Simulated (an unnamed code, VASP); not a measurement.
## MnI3 in VASP and in the unnamed code

Contents of INCAR:

```
PREC     = Accurate       # precision mode
ENCUT    = 520            # plane-wave cutoff, eV
EDIFF    = 1E-6           # SCF threshold, eV
ISMEAR   = 0              # smearing method
SIGMA    = 0.05           # smearing width, eV
LREAL    = F              # projectors in reciprocal space
LASPH    = T              # aspherical terms in the spheres
NELM     = 150            # most SCF steps
ALGO     = Normal         # electronic algorithm
ISIF     = 2              # what is computed and relaxed
LWAVE    = F              # write WAVECAR
LCHARG   = T              # write CHGCAR
ISPIN    = 2              # spin polarisation
MAGMOM   = 5.04 0 0 0     # initial moments
LORBIT   = 11             # projections on sites
LMAXMIX  = 4              # l up to which the mixer works
LDAU     = T              # DFT+U
LDAUTYPE = 2            
LDAUL    = 2 -1           # shell
LDAUU    = 3.9 0          # U, eV
LDAUJ    = 0 0          
LDAUPRINT= 1            
GGA      = PE             # functional
LELF     = T              # ELF
LVHAR    = T            
NBANDS   = 29             # bands
```

Contents of KPOINTS:

```
regular mesh
0
Gamma
  6 6 6
```

Contents of POSCAR:

```
MnI3
1.0
    5.7493017988      0.0000000000      0.0000000000
    0.0000000000      5.7493017988      0.0000000000
    0.0000000000      0.0000000000      5.7493017988
Mn I
1 3
Direct
    0.0000000000      0.0000000000      0.0000000000
    0.5000000000      0.0000000000      0.0000000000
    0.0000000000      0.0000000000      0.5000000000
    0.0000000000      0.5000000000      0.0000000000
```

Input for the unnamed code:

```yaml
crystal:
  lattice:
    - [5.7493017988, 0.0, 0.0]
    - [0.0, 5.7493017988, 0.0]
    - [0.0, 0.0, 5.7493017988]
  atoms:
    - { symbol: Mn, position: [0.0, 0.0, 0.0], spin: 5.04 }
    - { symbol: I, position: [0.5, 0.0, 0.0] }
    - { symbol: I, position: [0.0, 0.0, 0.5] }
    - { symbol: I, position: [0.0, 0.5, 0.0] }
basis:
  ecutwfc: 420
  ecutrho_ratio: 4
kpoints:
  mp_grid: { grid: [6, 6, 6] }
  band_path:
    path:
      - [[0.0, 0.0, 0.0], [0.0, 0.5, 0.0], [0.5, 0.5, 0.0], [0.0, 0.0, 0.0], [0.5, 0.5, 0.5], [0.0, 0.5, 0.0]]
      - [[0.5, 0.5, 0.5], [0.5, 0.5, 0.0]]
    npoints: 14
hamiltonian:
  xc: pbe
  hubbard: { sites: [{ species: Mn, l: d, u_eff: 3.9 }] }
scf:
  occupations: { method: gaussian, width: 0.05 }
  lower_state_search: "off"
  n_extra_bands: 19
output:
  forces: true
  stress: true
  eigenvalues: true
  populations: true
  hubbard: { sites: [{ species: Mn, l: d }] }
  dos: { projected: true, de: 0.02, nscf_kmesh: { grid: [9, 9, 9] } }
  bader: true
  write_density: true
  write_potential: true
  elf: true
  volumetric_format: npy
magnetization:
  spin_polarized: true
checkpoint:
  read: start.run
  write: ck
  compress: false
  write_wavefunctions: false
  write_every: 100000
```

Alike in both runs: task single point; functional PBE; k mesh 6 × 6 × 6; occupations gaussian, width 0.05 eV; collinear spin; Hubbard terms Mn d U = 3.9 eV.

|  | VASP | unnamed code |
| --- | --- | --- |
| version | VASP 6.6.1 | unnamed code |
| potentials or method | VASP PAW PBE potentials, release 64 (Mn_pv, I) | scalar-relativistic, plane waves, PAW |
| plane-wave cutoff (eV) | 520 | 420 |
| valence electrons in the cell | 34 | 66 |

The unnamed code gave:

```
gap on the k mesh at the Fermi level (eV)                     : none
pressure (GPa)                                                : 0.0
net moment per atom (μB)                                      : 1.05
size of the moment on the site where the two differ most (μB) : 4.58
```

What did VASP give for the same quantities?

gap on the k mesh at the Fermi level (eV): none; pressure (GPa): -0.2; net moment per atom (μB): 1.05; size of the moment on the site where the two differ most (μB): 4.53.

Site moments also hang on the region over which each program counts them. The programs project onto different local orbitals, so the same U acts differently, and such runs can settle in different states. A gap of «none» marks a metal or a gap that the smearing closes. VASP's potentials hold 34 valence electrons a cell and the unnamed code's 66, so a difference there can come from the potentials and not from the codes. The unnamed code's warnings: filled band counts differ across k points, xc potential rough in thin density.

Spin-orbit coupling is off throughout.

Cost of the runs:

- unnamed code: 55 s of wall time on 2 threads of an Arm Neoverse V2, started by `dft run input.yaml --threads 2 --pin off --max-ram 2662MiB --backend cpu --events-out ev --progress --plain --runs-dir out`.

Each time is that of a single run on a host shared with other jobs, which can slow it. A run may also have computed things that aren't shown. The unnamed code was a development build. These times show the scale of the cost.
